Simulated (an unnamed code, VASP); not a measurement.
ScCu in VASP and in the unnamed code

Contents of INCAR:

```
SYSTEM = ScCu
ALGO = Normal ; EDIFF = 1E-6
ENCUT = 520 ; GGA = CA
ISIF = 2 ; ISMEAR = -1
LASPH = .True. ; LCHARG = .False.
LREAL = .False. ; LWAVE = .False.
NBANDS = 18 ; NELM = 100
PREC = Accurate ; SIGMA = 0.05
```

The input KPOINTS:

```
k-points
0
Gamma
  11 11 11
  0 0 0
```

The input POSCAR:

```
ScCu
1.0
    3.2560000000     -0.0162800000     -0.0162800000
   -0.0162800000      3.2560000000     -0.0162800000
   -0.0162800000     -0.0162800000      3.2560000000
Sc Cu
1 1
Direct
    0.5000000000      0.5000000000      0.5000000000
    0.0000000000      0.0000000000      0.0000000000
```

Input for the unnamed code:

```yaml
crystal:
  lattice:
    - [3.256, -0.01628, -0.01628]
    - [-0.01628, 3.256, -0.01628]
    - [-0.01628, -0.01628, 3.256]
  atoms:
    - { symbol: Sc, position: [0.5, 0.5, 0.5] }
    - { symbol: Cu, position: [0.0, 0.0, 0.0] }
kpoints:
  mp_grid: { grid: [11, 11, 11] }
  band_path:
    path:
      - [0.0, 0.0, 0.0]
      - [0.5, 0.0, 0.0]
      - [0.5, -0.5, 0.5]
      - [0.4901240068, -0.5098759932, 0.4901240068]
      - [0.4901240068, 0.4901240068, 0.4901240068]
      - [0.0, 0.0, 0.0]
      - [0.5, -0.5, 0.0]
    npoints: 5
scf:
  occupations: { method: fermi_dirac, width: 0.05 }
hamiltonian:
  xc: lda
  pseudopotentials: { kind: all_electron, lapw: { basis_error: 0.0005 } }
output:
  forces: true
  stress: true
  eigenvalues: true
```

Change from the starting cell: equal xy, yz and zx shear strains of -1 %.

Alike in both runs: task single point; functional LDA; k mesh 11 × 11 × 11; occupations fermi-dirac, width 0.05 eV; no spin polarisation.

|  | VASP | unnamed code |
| --- | --- | --- |
| version | VASP 6.6.1 | unnamed code |
| potentials or method | VASP PAW LDA potentials, release 64 (Sc_sv, Cu), cutoff 520 eV | all-electron LAPW, scalar-relativistic |

|  | VASP | unnamed code | unnamed code less VASP |
| --- | --- | --- | --- |
| pressure (GPa) | -6.9 | -7.6 | -0.64 |
| traceless stress, the component that is largest in VASP (GPa) | 0.41 | 0.40 | -0.004 |

LDA's correlation is that of Perdew and Zunger in VASP and of Perdew and Wang (1992) in the unnamed code. The unnamed code ran all-electron here, and VASP with PAW potentials.

Time and hardware:

- unnamed code: 23 s of wall time on 1 thread of an Intel Xeon Platinum 8488C (Sapphire Rapids), started by `dft run input.yaml --threads 1 --pin off --max-ram 3072MiB --backend cpu --events-out ev --progress --plain --runs-dir out`.

Each run was timed once on a shared host, so it is rough. A time includes anything else that the run computed. The unnamed code was a development build. These times show the scale of the cost.
